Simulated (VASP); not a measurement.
The system is PbS.

```
Pb S
1.0
     4.12857    0.00000    0.00000
    -2.06428    3.57545    0.00000
     0.00000    0.00000    7.35627
Pb S
2 2
Direct
  0.66667 0.33333 0.75000
  0.33333 0.66667 0.25000
  0.00000 0.00000 0.00000
  0.00000 0.00000 0.50000
```

Base run:

| Quantity | Value |
| --- | --- |
| Program | VASP 6.6.1 |
| Functional | r2SCAN |
| Potentials or basis | VASP PAW PBE potentials, release 64 (Pb_d, S) |
| Cutoff | 520 eV |
| k mesh | 12 × 12 × 6 |
| Occupations | gaussian, width 0.01 eV |
| Spin | no spin polarisation |

Its results: band gap on the k mesh 0.46 eV (least direct gap 0.48 eV); pressure -1.0 GPa.

Task: The run is repeated on the same cell with these changes: functional from r2SCAN to PBE. What comes out?

Result: Band gap on the k mesh 0.26 eV (least direct gap 0.27 eV); pressure -0.1 GPa.

Caveats: spin-orbit coupling is left out, which moves the levels of the heavy elements; the PAW data sets were made with another functional, which shifts forces and pressure a little (at least some runs).

A k mesh can miss the band edges.

Wall-clock times with 4 atoms in the input: PBE single point, 73 s; r2SCAN single point, 4.8 min. They ran on one MPI rank of Intel Xeon 6975P-C (Granite Rapids). Launch command: `mpirun -np 1 vasp_std > vasp.out`. The times give a sense of scale, and aren't a controlled comparison. The hosts were shared with other jobs, which can slow a run.
